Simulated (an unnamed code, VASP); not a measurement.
**TePb in VASP and in the unnamed code**

The input INCAR:

```
SYSTEM = TePb
PREC = Accurate
ENCUT = 520
EDIFF = 1E-7
ISMEAR = 0
SIGMA = 0.05
LREAL = .False.
LASPH = .True.
NELM = 80
ALGO = Normal
ISIF = 2
LWAVE = .False.
LCHARG = .False.
GGA = PS
NBANDS = 17
```

The input KPOINTS:

```
Automatic mesh
0
Gamma
  8 8 8
  0 0 0
```

POSCAR

```
TePb
1.0
    0.0000000000      3.2270000000      3.2270000000
    3.2270000000      0.0000000000      3.2270000000
    3.2270000000      3.2270000000      0.0000000000
Te Pb
1 1
Direct
    0.4835658480      0.5000000000      0.5000000000
    0.0000000000      0.0000000000      0.0000000000
```

Input for the unnamed code:

```yaml
crystal:
  lattice:
    - [0.0, 3.227, 3.227]
    - [3.227, 0.0, 3.227]
    - [3.227, 3.227, 0.0]
  atoms:
    - { symbol: Te, position: [0.483565848, 0.5, 0.5] }
    - { symbol: Pb, position: [0.0, 0.0, 0.0] }
basis:
  ecutwfc: 420
kpoints:
  mp_grid: { grid: [8, 8, 8] }
hamiltonian:
  xc: pbesol
scf:
  occupations: { method: gaussian, width: 0.05 }
output:
  forces: true
  stress: true
  eigenvalues: true
```

Change from the starting cell: all Te atoms moved +0.075 Å, as atom 1 towards its neighbour atom 1 (Te) at 4.564 Å.

Alike in both runs: task single point; functional PBEsol; k mesh 8 × 8 × 8; occupations gaussian, width 0.05 eV; no spin polarisation.

|  | VASP | unnamed code |
| --- | --- | --- |
| version | VASP 6.6.1 | unnamed code |
| potentials or method | VASP PAW PBE potentials, release 64 (Te, Pb_d) | scalar-relativistic, plane waves, PAW |
| plane-wave cutoff (eV) | 520 | 420 |
| valence electrons in the cell | 20 | 30 |

|  | VASP | unnamed code | unnamed code less VASP |
| --- | --- | --- | --- |
| gap on the k mesh at the Fermi level (eV) | 0.67 | 0.67 | -0.004 |
| least direct gap on the mesh (eV) | 0.67 | 0.67 | -0.004 |
| pressure (GPa) | -0.2 | -0.2 | +0.02 |
| traceless stress, the component that is largest in VASP (GPa) | -0.07 | -0.07 | +0.001 |
| rms of the force components (eV/Å) | 0.023 | 0.022 | -0.0007 |

VASP's potentials were made for PBE, not for PBEsol. Atom by atom the forces differ by 0.001 eV/Å (rms over components). VASP's potentials hold 20 valence electrons a cell and the unnamed code's 30, so a difference there can come from the potentials and not from the codes.

Spin-orbit coupling is off throughout.
